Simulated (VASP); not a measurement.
Input of a VASP 6.6.1 run:

The input INCAR:

```
  ALGO = Normal
  EDIFF = 1E-6
  ENCUT = 500
  GGA = PE
  GGA_COMPAT = False
  ISIF = 2
  ISMEAR = 0
  LASPH = True
  LCHARG = True
  LELF = True
  LREAL = False
  LVHAR = True
  LWAVE = False
  NBANDS = 31
  NELM = 120
  PREC = Accurate
  SIGMA = 0.1
```

The input KPOINTS:

```
k-points
0
Gamma
  10 10 10
```

POSCAR

```
Hf2SnTe2
1.0
   -2.5748901122      2.5748901122      5.2570860818
    2.5748901122     -2.5748901122      5.2570860818
    2.5748901122      2.5748901122     -5.2570860818
Hf Sn Te
2 1 2
Direct
    0.7500000000      0.2500000000      0.5000000000
    0.2500000000      0.7500000000      0.5000000000
    0.0000000000      0.0000000000      0.0000000000
    0.3550587380      0.3550587380      0.0000000000
    0.6449412620      0.6449412620      0.0000000000
```

Potentials or basis: VASP PAW PBE potentials, release 64 (Hf_pv, Sn_d, Te).

Command:

```sh
$ cat potpaw_PBE.64/Hf_pv/POTCAR potpaw_PBE.64/Sn_d/POTCAR potpaw_PBE.64/Te/POTCAR > POTCAR
$ mpirun -np 1 vasp_std > vasp.out
```

(1) Estimate the pressure.

(2) Estimate the band gap on the k mesh.

(3) Predict the largest force.

Results:

(1) -0.2 GPa.

(2) zero (bands 23 and 24 overlap by 1.22 eV).

(3) 0.019 eV/Å.

Caveat: spin-orbit coupling is left out, which moves the levels of the heavy elements.

Cost: the PBE single point behind this (5 atoms in its input) took 8.7 min on one MPI rank of virtual AMD Turin. The host was shared with other jobs, which can slow a run.
